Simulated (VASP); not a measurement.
# Si (Fd-3m) in VASP: single point with PBE

Aim: the single point of Si with PBE.

Program: VASP 6.6.1. These are calculated values, not measurements. Logs are shortened: lines on timing, memory, paths and dates and some standing lists are left out, and cuts for length are marked.

### Step 1. The cell of the first run

It takes space group Fd-3m (No. 227, cubic). Conventional cell: a = 5.470 Å, b = 5.470 Å, c = 5.470 Å, α = 90.00°, β = 90.00°, γ = 90.00°. Si (site symmetry -43m) has 4 Si at 2.37 Å within 3.1 Å.

### Step 2. Single point, PBE

Input file INCAR:

```
PREC = Accurate ; ENCUT = 500
EDIFF = 1E-6 ; ISMEAR = 0
SIGMA = 0.02 ; LREAL = F
LASPH = T ; NELM = 120
ALGO = Normal ; ISIF = 2
LWAVE = F ; LCHARG = F
GGA = PE ; NBANDS = 11
GGA_COMPAT = F
```

Input file KPOINTS:

```
Automatic mesh
0
Gamma
  8 8 8
```

Input file POSCAR:

```
Si
1.0
    0.0000000000      2.7350468258      2.7350468258
    2.7350468258      0.0000000000      2.7350468258
    2.7350468258      2.7350468258      0.0000000000
Si
2
Direct
    0.0000000000      0.0000000000      0.0000000000
    0.2500000000      0.2500000000      0.2500000000
```

Potentials or basis: VASP PAW PBE potentials, release 64 (Si).

Launch:

```
$ cat potpaw_PBE.64/Si/POTCAR > POTCAR
$ mpirun -np 1 vasp_std > vasp.out
```

OUTCAR:

```text
PREC = Accurate
   ENCUT = 500
   EDIFF = 1E-6
   ISMEAR = 0
   LREAL = F
   LASPH = T
   NELM = 120
   ISIF = 2
   GGA = PE

 ion  position               nearest neighbor table
   1  0.000  0.000  0.000-   2 2.37   2 2.37   2 2.37   2 2.37
   2  0.250  0.250  0.250-   1 2.37   1 2.37   1 2.37   1 2.37

  LATTYP: Found a face centered cubic cell.
 ALAT       =     5.4700936516

  Lattice vectors:

 A1 = (   0.0000000000,   2.7350468258,   2.7350468258)
 A2 = (   2.7350468258,   0.0000000000,   2.7350468258)
 A3 = (   2.7350468258,   2.7350468258,   0.0000000000)

Analysis of symmetry for initial positions (statically):
=====================================================================
 Subroutine PRICEL returns:
 Original cell was already a primitive cell.

 Routine SETGRP: Setting up the symmetry group for a
 face centered cubic supercell.

 Subroutine GETGRP returns: Found 48 space group operations
 (whereof 24 operations were pure point group operations)
 out of a pool of 48 trial point group operations.

The static configuration has the point symmetry T_d .
 The point group associated with its full space group is O_h .

Analysis of symmetry for dynamics (positions and initial velocities):
=====================================================================
 Subroutine PRICEL returns:
 Original cell was already a primitive cell.

 Routine SETGRP: Setting up the symmetry group for a
 face centered cubic supercell.

 Subroutine GETGRP returns: Found 48 space group operations
 (whereof 24 operations were pure point group operations)
 out of a pool of 48 trial point group operations.

The dynamic configuration has the point symmetry T_d .
 The point group associated with its full space group is O_h .

 Subroutine INISYM returns: Found 48 space group operations
 (whereof 24 operations are pure point group operations),
 and found     1 'primitive' translations

----------------------------------------------------------------------------------------

                                     Primitive cell

  volume of cell :      40.9189

  direct lattice vectors                    reciprocal lattice vectors
     0.000000000  2.735046826  2.735046826    -0.182812227  0.182812227  0.182812227
     2.735046826  0.000000000  2.735046826     0.182812227 -0.182812227  0.182812227
     2.735046826  2.735046826  0.000000000     0.182812227  0.182812227 -0.182812227

  length of vectors
     3.867940315  3.867940315  3.867940315     0.316640065  0.316640065  0.316640065

  position of ions in fractional coordinates (direct lattice)
     0.000000000  0.000000000  0.000000000
     0.250000000  0.250000000  0.250000000
[... 82 lines left out ...]
   NFREE  =      0    steps in history (QN), initial steepest desc. (CG)
   ISIF   =      2    stress and relaxation
   ISYM   =      2    0-nonsym 1-usesym 2-fastsym
   POTIM  = 0.5000    time-step for ionic-motion
   TEBEG  =    0.0;   TEEND  =   0.0 temperature during run
   PSTRESS=    0.0 pullay stress
   NELECT =       8.0000    total number of electrons
   NUPDOWN=      -1.0000    fix difference up-down
   EMIN   =  10.00;   EMAX   =-10.00  energy-range for DOS
   EFERMI =   0.00;   METHOD = LEGACY
   ISMEAR =     0;   SIGMA  =   0.02  broadening in eV -4-tet -1-fermi 0-gaus
   EFERMI_NEDOS =   21; number of points for ismear=-14 and -15
   IALGO  =     38    algorithm
   IMIX   =      4    mixing-type and parameters
     AMIX     =   0.40;   BMIX     =  1.00
     AMIX_MAG =   1.60;   BMIX_MAG =  1.00
  volume/ion in A,a.u.               =      20.46       138.07
  Fermi-wavevector in a.u.,A,eV,Ry     =   0.950160  1.795542 12.283394  0.902804
  Thomas-Fermi vector in A             =   2.078511
   LORBIT       =      0    0 simple, 1 ext, 2 COOP (PROOUT), +10 PAW based schemes
   GGA     = PE    functional components
   LHFCALC =     F    Hartree Fock is set to
   AEXX    =    0.0000 exact exchange contribution
   IVDW    =     0    specifies the selected vdW correction
   LEPSILON=     F    determine dielectric tensor
   LRPA    =     F    only Hartree local field effects (RPA)
 non-spin polarized calculation
 Gauss-broadening in eV      SIGMA  =   0.02
  energy-cutoff  :      500.00
  volume of cell :       40.92
 maximum number of plane-waves:      1056
   NGX = 15   NGY = 15   NGZ = 15

 number of electron       8.0000000 magnetization

 Free energy of the ion-electron system (eV)
  ---------------------------------------------------
  ext. energy  EPLUGINS =         0.00000000
  ---------------------------------------------------
  free energy    TOTEN  =       -10.84606292 eV

  energy without entropy =      -10.84606292  energy(sigma->0) =      -10.84606292

 E-fermi :   5.7204     XC(G=0):  -9.3237

 val. band max:        5.6098990414   @ k =   0.0000   0.0000   0.0000
 cond. band min:       6.2610729403   @ k =   0.3750   0.3750   0.0000
 fundamental gap:      0.6511738989
 Fermi energy:         5.7203802708

 k-point     1 :       0.0000    0.0000    0.0000
  band No.  band energies     occupation
      1      -6.2000      2.00000
      2       5.6099      2.00000
      3       5.6099      2.00000
      4       5.6099      2.00000
      5       8.1660      0.00000
      6       8.1660      0.00000
      7       8.1660      0.00000
      8       8.7353      0.00000
      9      13.3181      0.00000
     10      13.3181      0.00000
     11      13.4840      0.00000
[... 309 lines left out ...]
 k-point    24 :      -0.3750    0.2500    0.1250
  band No.  band energies     occupation
      1      -3.3935      2.00000
      2      -1.0949      2.00000
      3       2.2244      2.00000
      4       3.5008      2.00000
      5       8.6320      0.00000
      6       8.7564      0.00000
      7      11.4545      0.00000
      8      12.6743      0.00000
      9      12.9140      0.00000
     10      16.1152      0.00000
     11      17.1583      0.00000

 [... further k-points ...]
[... 5 lines left out ...]
  --------------------------------------------------------------------------------------
  -------------------------------------------------------------------------------------
  Total       -0.0165839     -0.0165839     -0.0165839     -0.0000000      0.0000000      0.0000000
  in kB       -0.6493428     -0.6493428     -0.6493428     -0.0000000      0.0000000      0.0000000
  external PRESSURE =      -0.6493428 kB  Pullay stress =       0.0000000 kB

 VOLUME and BASIS-vectors are now :
 -----------------------------------------------------------------------------
  energy-cutoff  :      500.00
  volume of cell :       40.92
      direct lattice vectors                 reciprocal lattice vectors
     0.000000000  2.735046826  2.735046826    -0.182812227  0.182812227  0.182812227
     2.735046826  0.000000000  2.735046826     0.182812227 -0.182812227  0.182812227
     2.735046826  2.735046826  0.000000000     0.182812227  0.182812227 -0.182812227

 POSITION                                       TOTAL-FORCE (eV/Angst)
 -----------------------------------------------------------------------------------
      0.00000      0.00000      0.00000        -0.000000     -0.000000     -0.000000
      1.36752      1.36752      1.36752         0.000000      0.000000      0.000000
 -----------------------------------------------------------------------------------
    total drift:                                0.000000      0.000000     -0.000000

  FREE ENERGIE OF THE ION-ELECTRON SYSTEM (eV)
  ---------------------------------------------------
  free  energy   TOTEN  =       -10.8460629216 eV

  energy  without entropy=      -10.8460629216  energy(sigma->0) =      -10.84606292
```

It took 14 s on 1 thread of Intel Xeon 8481C, shared host; peak memory 0.15 GiB.

Results:

```
Free energy            : -10.8461 eV
Pressure               : -0.1 GPa
Band gap on the k mesh : 0.65 eV (least direct gap 2.56 eV)
```

A k mesh can miss the band edges.
